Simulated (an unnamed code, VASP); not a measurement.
**One calculation of BP, two programs**

File INCAR:

```
  PREC = Accurate
  ENCUT = 420
  EDIFF = 1E-6
  ISMEAR = 0
  SIGMA = 0.02
  LREAL = False
  LASPH = True
  NELM = 120
  ALGO = Normal
  ISIF = 2
  LWAVE = False
  LCHARG = False
  LDIPOL = True
  IDIPOL = 3
  DIPOL = 0.5 0.5 0.500
  NBANDS = 11
  GGA_COMPAT = False
  NELMDL = -8
```

Contents of KPOINTS:

```
Automatic mesh
0
Gamma
  12 12 1
```

Contents of POSCAR:

```
BP
1.0
    2.9410000000      0.0000000000      0.0000000000
   -1.4705000000      2.5469807125      0.0000000000
    0.0000000000      0.0000000000     28.0000000000
B P
1 1
Direct
    0.3333333333      0.6666666667      0.5127500000
    0.6666666667      0.3333333333      0.4872500000
```

Input for the unnamed code:

```yaml
crystal:
  lattice:
    - [2.941, 0.0, 0.0]
    - [-1.4705, 2.5469807125, 0.0]
    - [0.0, 0.0, 28.0]
  atoms:
    - { symbol: B, position: [0.3333333333, 0.6666666667, 0.51275] }
    - { symbol: P, position: [0.6666666667, 0.3333333333, 0.48725] }
  periodic: [true, true, false]
basis:
  ecutwfc: 420
kpoints:
  mp_grid: { grid: [12, 12, 1] }
hamiltonian:
  xc: lda
scf:
  occupations: { method: gaussian, width: 0.02 }
output:
  forces: true
  stress: true
  eigenvalues: true
```

Alike in both runs: task single point; functional LDA; k mesh 12 × 12 × 1; occupations gaussian, width 0.02 eV; no spin polarisation.

|  | VASP | unnamed code |
| --- | --- | --- |
| version | VASP 6.6.1 | unnamed code |
| potentials or method | VASP PAW LDA potentials, release 64 (B, P), cutoff 420 eV | scalar-relativistic, plane waves, PAW |
| valence electrons in the cell | 8 | 8 |

```tsv
	VASP	unnamed code	unnamed code less VASP
gap on the k mesh at the Fermi level (eV)	none	none	-
rms of the force components (eV/Å)	1.646	1.636	-0.0100
```

LDA's correlation is that of Perdew and Zunger in VASP and of Perdew and Wang (1992) in the unnamed code. Atom by atom the forces differ by 0.010 eV/Å (rms over components). A gap of «none» marks a metal or a gap that the smearing closes.

Time and hardware:

- unnamed code: 3.2 s of wall time on 1 thread of an Intel Xeon Platinum 8375C (Ice Lake), started by `dft run input.yaml --threads 1 --pin off --max-ram 3072MiB --backend cpu --events-out ev --progress --plain --runs-dir out`.

Each run was timed once on a shared host, so it is rough. A run may also have computed things that aren't shown. The unnamed code was a development build. These times show the scale of the cost.
